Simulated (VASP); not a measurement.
# PbSeS in VASP: further runs, part 2 of 2

VASP 6.6.1.

**3. Relaxation of cell and atoms, r2SCAN**

POSCAR

```
PbSeS
1.0
    3.9320808108      0.0000000000      0.0000000000
   -1.9660404054      3.4052818718      0.0000000000
    0.0000000000      0.0000000000     30.1315814032
Pb S Se
1 1 1
Direct
    0.0000000000      0.0000000000      0.3004956753
    0.3333333333      0.6666666667      0.3511230918
    0.6666666667      0.3333333333      0.2444510289
```

INCAR.step1

```
SYSTEM = PbSeS
  PREC = Accurate
  ENCUT = 580
  ISMEAR = -1
  SIGMA = 0.02
  LREAL = .FALSE.
  LASPH = .TRUE.
  NELM = 120
  LDIPOL = .TRUE.
  IDIPOL = 3
  DIPOL = 0.5 0.5 0.299
  GGA = PE
  ALGO = Normal
  EDIFF = 1E-5
  LWAVE = .TRUE.
  LCHARG = .FALSE.
  GGA_COMPAT = .FALSE.
  IBRION = 2
  ISIF = 3
  EDIFFG = -0.005
  NELMIN = 4
  NSW = 100
  NELMDL = -8
  KPAR = 8
```

INCAR.step2

```
SYSTEM = PbSeS
  PREC = Accurate
  ENCUT = 580
  EDIFF = 1E-7
  ISMEAR = -1
  SIGMA = 0.02
  LREAL = .FALSE.
  LASPH = .TRUE.
  NELM = 120
  ALGO = Normal
  ISIF = 3
  LWAVE = .FALSE.
  LCHARG = .FALSE.
  LDIPOL = .TRUE.
  IDIPOL = 3
  DIPOL = 0.5 0.5 0.299
  METAGGA = R2SCAN
  LMIXTAU = .TRUE.
  IBRION = 2
  NSW = 80
  EDIFFG = -0.005
  ISTART = 1
  GGA_COMPAT = .FALSE.
  NELMIN = 4
  KPAR = 8
```

KPOINTS

```
regular mesh
0
G
  12 12 1
  0 0 0
```

Potentials or basis: VASP PAW PBE potentials, release 64 (Pb_d, S, Se).

On the command line:

```bash
$ cat potpaw_PBE.64/Pb_d/POTCAR potpaw_PBE.64/S/POTCAR potpaw_PBE.64/Se/POTCAR > POTCAR
$ cp INCAR.step1 INCAR
$ mpirun -np 8 vasp_std > vasp.out
$ cp INCAR.step2 INCAR
$ mpirun -np 8 vasp_std > vasp.out
```

It took 22 min on 8 MPI ranks of Intel Xeon 6975P-C (Granite Rapids), shared host; peak memory 0.89 GiB.

Results (log left out):

```
Free energy                           : -78.7565 eV
Relaxed cell                          : a = 3.895 Å, b = 3.895 Å, c = 29.903 Å, α = 90.00°, β = 90.00°, γ = 120.00°
Space group after relaxing (to 0.1 Å) : P3m1 (No. 156)
Energy gained by relaxing             : 4.3 meV/atom
Ionic steps                           : 8
Largest force after relaxing          : 0.004 eV/Å
Band gap on the k mesh                : 0.45 eV (least direct gap 0.77 eV)
```

Forces on the atoms (eV/Å):
```
Pb   0.000  0.000  0.001
S    0.000  0.000  0.003
Se   0.000  0.000 -0.004
```

The path:
| step | energy change (eV) | largest force (eV/Å) | pressure (GPa) | volume (Å³) |
| --- | --- | --- | --- | --- |
| 1 | 0.0000 | 0.2635 | -0.33 | 403.46 |
| 2 | -0.0086 | 0.1767 | 0.21 | 387.43 |
| 3 | -0.0129 | 0.0161 | 0.00 | 393.14 |
| 4 | -0.0129 | 0.0110 | -0.01 | 393.35 |
| 5 | -0.0129 | 0.0023 | -0.01 | 393.22 |
| 6 | -0.0129 | 0.0045 | -0.01 | 393.13 |
| 7 | -0.0129 | 0.0058 | 0.00 | 392.77 |
| 8 | -0.0129 | 0.0039 | 0.00 | 392.87 |

Final structure:
```
Pb S Se
1.0
     3.89496    0.00000    0.00000
    -1.94748    3.37313    0.00000
     0.00000    0.00000   29.90292
Pb S Se
1 1 1
Direct
  0.00000 0.00000 0.30044
  0.33333 0.66667 0.35094
  0.66667 0.33333 0.24469
```

Levels at points of the mesh, in eV from the valence-band top:
| k point | band 9 | band 10 | band 11 | band 12 | band 13 | band 14 | band 15 | band 16 | band 17 |
| --- | --- | --- | --- | --- | --- | --- | --- | --- | --- |
| (0.00, 0.00, 0.00) | -1.13 | -0.88 | -0.88 | 0.00 | 0.00 | 1.00 | 3.69 | 5.28 | 5.28 |
| (0.50, 0.00, 0.00) | -4.11 | -2.26 | -2.19 | -0.64 | -0.33 | 0.45 | 4.60 | 6.13 | 6.32 |

Caveat: the relaxation moved the vacuum too, so the length across it says nothing of the material; the PAW data sets were made with another functional, which shifts forces and pressure a little; spin-orbit coupling is left out, which moves the levels of the heavy elements.

**4. Single point, HSE06**

This run uses another cell than the first one.

POSCAR

```
PbSeS
1.0
    3.8939893738      0.0000000000      0.0000000000
   -1.9469946869      3.3722937198      0.0000000000
    0.0000000000      0.0000000000     30.1315814032
Pb S Se
1 1 1
Direct
    0.0000000000      0.0000000000      0.3004200915
    0.3333333333      0.6666666667      0.3505144933
    0.6666666667      0.3333333333      0.2451352112
```

INCAR.step1

```
SYSTEM = PbSeS
PREC     = Accurate       ! precision mode
ENCUT    = 520            ! plane-wave cutoff, eV
EDIFF    = 1E-5           ! SCF threshold, eV
ISMEAR   = 0              ! smearing method
SIGMA    = 0.01           ! smearing width, eV
LREAL    = .False.        ! projectors in reciprocal space
LASPH    = .True.         ! aspherical terms in the spheres
NELM     = 100            ! most SCF steps
ALGO     = Normal         ! electronic algorithm
ISIF     = 2              ! what is computed and relaxed
LWAVE    = .True.         ! write WAVECAR
LDIPOL   = .True.       
IDIPOL   = 3            
DIPOL    = 0.5 0.5 0.299
GGA      = PE             ! functional
NBANDS   = 20             ! bands
```

INCAR.step2

```
SYSTEM = PbSeS
PREC     = Accurate       ! precision mode
ENCUT    = 520            ! plane-wave cutoff, eV
EDIFF    = 1E-6           ! SCF threshold, eV
ISMEAR   = 0              ! smearing method
SIGMA    = 0.01           ! smearing width, eV
LREAL    = .False.        ! projectors in reciprocal space
LASPH    = .True.         ! aspherical terms in the spheres
NELM     = 100            ! most SCF steps
ALGO     = Normal         ! electronic algorithm
ISIF     = 2              ! what is computed and relaxed
LWAVE    = .False.        ! write WAVECAR
LCHARG   = .True.         ! write CHGCAR
LDIPOL   = .True.       
IDIPOL   = 3            
DIPOL    = 0.5 0.5 0.299
GGA      = PE             ! functional
LHFCALC  = .True.         ! exact exchange
HFSCREEN = 0.2079         ! screening, 1/A
PRECFOCK = Normal       
LELF     = .True.         ! ELF
LVHAR    = .True.       
LVACPOTAV= .True.       
ISTART   = 1            
NBANDS   = 20             ! bands
```

KPOINTS

```
regular mesh
0
Gamma
  6 6 1
  0 0 0
```

On the command line:

```bash
$ cat potpaw_PBE.64/Pb_d/POTCAR potpaw_PBE.64/S/POTCAR potpaw_PBE.64/Se/POTCAR > POTCAR
$ cp INCAR.step1 INCAR
$ mpirun -np 1 vasp_std > vasp.out
$ cp INCAR.step2 INCAR
$ mpirun -np 1 vasp_std > vasp.out
```

Run time: 2 h. Hardware: 1 thread of Oxide Virtual Turin-like, shared host; peak memory 0.68 GiB.

The run converged. Its results:

| Property | Result |
| --- | --- |
| Free energy | -13.6230 eV |
| Largest force | 0.273 eV/Å |
| Band gap on the k mesh | 0.80 eV (least direct gap 1.17 eV) |

Forces in eV/Å, atoms in the order of the input:
```
Pb   0.000  0.000  0.009
S    0.000  0.000 -0.273
Se   0.000  0.000  0.263
```

Levels at points of the mesh, in eV from the valence-band top:
```tsv
k point	band 9	band 10	band 11	band 12	band 13	band 14	band 15	band 16	band 17	band 18
(0.00, 0.00, 0.00)	-1.27	-0.96	-0.96	0.00	0.00	1.34	3.96	5.77	5.77	6.35
(0.50, 0.00, 0.00)	-4.44	-2.42	-2.40	-0.75	-0.36	0.80	4.95	6.53	6.85	7.08
```

Caveat: the PAW data sets were made with another functional, which shifts forces and pressure a little; spin-orbit coupling is left out, which moves the levels of the heavy elements.

**5. Single point, r2SCANh**

This run uses another cell than the first one.

POSCAR is that of step 4.

INCAR.step1

```
SYSTEM = PbSeS
ALGO = Normal
DIPOL = 0.5 0.5 0.299
EDIFF = 1E-5
ENCUT = 520
GGA = PE
IDIPOL = 3
ISIF = 2
ISMEAR = 0
LASPH = .TRUE.
LDIPOL = .TRUE.
LREAL = .FALSE.
LWAVE = .TRUE.
NBANDS = 20
NELM = 100
PREC = Accurate
SIGMA = 0.01
```

INCAR.step2

```
SYSTEM = PbSeS
AEXX = 0.1
ALGO = Normal
DIPOL = 0.5 0.5 0.299
EDIFF = 1E-6
ENCUT = 520
IDIPOL = 3
ISIF = 2
ISMEAR = 0
ISTART = 1
LASPH = .TRUE.
LCHARG = .TRUE.
LDIPOL = .TRUE.
LELF = .TRUE.
LHFCALC = .TRUE.
LMIXTAU = .TRUE.
LREAL = .FALSE.
LVACPOTAV = .TRUE.
LVHAR = .TRUE.
LWAVE = .FALSE.
METAGGA = R2SCAN
NBANDS = 20
NELM = 100
PREC = Accurate
PRECFOCK = Normal
SIGMA = 0.01
```

KPOINTS

```
k-points
0
G
  6 6 1
  0 0 0
```

On the command line:

```bash
$ cat potpaw_PBE.64/Pb_d/POTCAR potpaw_PBE.64/S/POTCAR potpaw_PBE.64/Se/POTCAR > POTCAR
$ cp INCAR.step1 INCAR
$ mpirun -np 1 vasp_std > vasp.out
$ cp INCAR.step2 INCAR
$ mpirun -np 1 vasp_std > vasp.out
```

It took 81 min on 1 thread of Oxide Virtual Turin-like, shared host; peak memory 0.61 GiB.

The run converged. Its results:

* Free energy: -73.7811 eV
* Largest force: 0.171 eV/Å
* Band gap on the k mesh: 0.89 eV (least direct gap 1.24 eV)

Forces in eV/Å, atoms in the order of the input:
```
Pb   0.000  0.000 -0.012
S    0.000  0.000 -0.160
Se   0.000  0.000  0.171
```

Levels at points of the mesh, in eV from the valence-band top:
| k point | band 10 | band 11 | band 12 | band 13 | band 14 | band 15 | band 16 | band 17 |
| --- | --- | --- | --- | --- | --- | --- | --- | --- |
| (0.00, 0.00, 0.00) | -0.93 | -0.93 | 0.00 | 0.00 | 1.44 | 4.19 | 5.85 | 5.85 |
| (0.50, 0.00, 0.00) | -2.36 | -2.30 | -0.70 | -0.35 | 0.89 | 5.13 | 6.70 | 6.94 |

Caveat: the PAW data sets were made with another functional, which shifts forces and pressure a little; spin-orbit coupling is left out, which moves the levels of the heavy elements.

**6. Overview**

| task | level | cell | k mesh | cutoff (eV) | smearing | second try | grid for exact exchange (PRECFOCK) | share of exact exchange | screening parameter | gap on the mesh (eV) | relaxed volume (Å³/atom) | largest force (eV/Å) |
| --- | --- | --- | --- | --- | --- | --- | --- | --- | --- | --- | --- | --- |
| relaxation of cell and atoms | r2SCAN | relaxed from a = 3.932, b = 3.932, c = 30.132 Å, angles 90.0, 90.0, 120.0°, 3 atoms, atomic positions A | 12 × 12 × 1 | 550 | fermi-dirac 0.02 eV | - | - | - | - | 0.44 | 131.93 | - |
| relaxation of cell and atoms | r2SCAN | relaxed from a = 3.932, b = 3.932, c = 30.132 Å, angles 90.0, 90.0, 120.0°, 3 atoms, atomic positions A | 12 × 12 × 1 | 580 | fermi-dirac 0.02 eV | timeout | - | - | - | 0.45 | 130.96 | - |
| single point | HSE06 | a = 3.894, b = 3.894, c = 30.132 Å, angles 90.0, 90.0, 120.0°, 3 atoms, atomic positions B | 6 × 6 × 1 | 520 | gaussian 0.01 eV | - | Normal | 0.25 | 0.2079 1/Å | 0.80 | - | 0.27 |
| single point | r2SCANh | a = 3.894, b = 3.894, c = 30.132 Å, angles 90.0, 90.0, 120.0°, 3 atoms, atomic positions B | 6 × 6 × 1 | 520 | gaussian 0.01 eV | - | Normal | 0.1 | - | 0.89 | - | 0.17 |

Alike in all rows: potentials or basis VASP PAW PBE potentials, release 64 (Pb_d, S, Se); no spin polarisation.

Caveats: the PAW data sets were made with another functional, which shifts forces and pressure a little; spin-orbit coupling is left out, which moves the levels of the heavy elements; the relaxation moved the vacuum too, so the length across it says nothing of the material (at least some runs).

Total energies depend on the potentials used, so only differences within one code and one set of settings carry meaning.
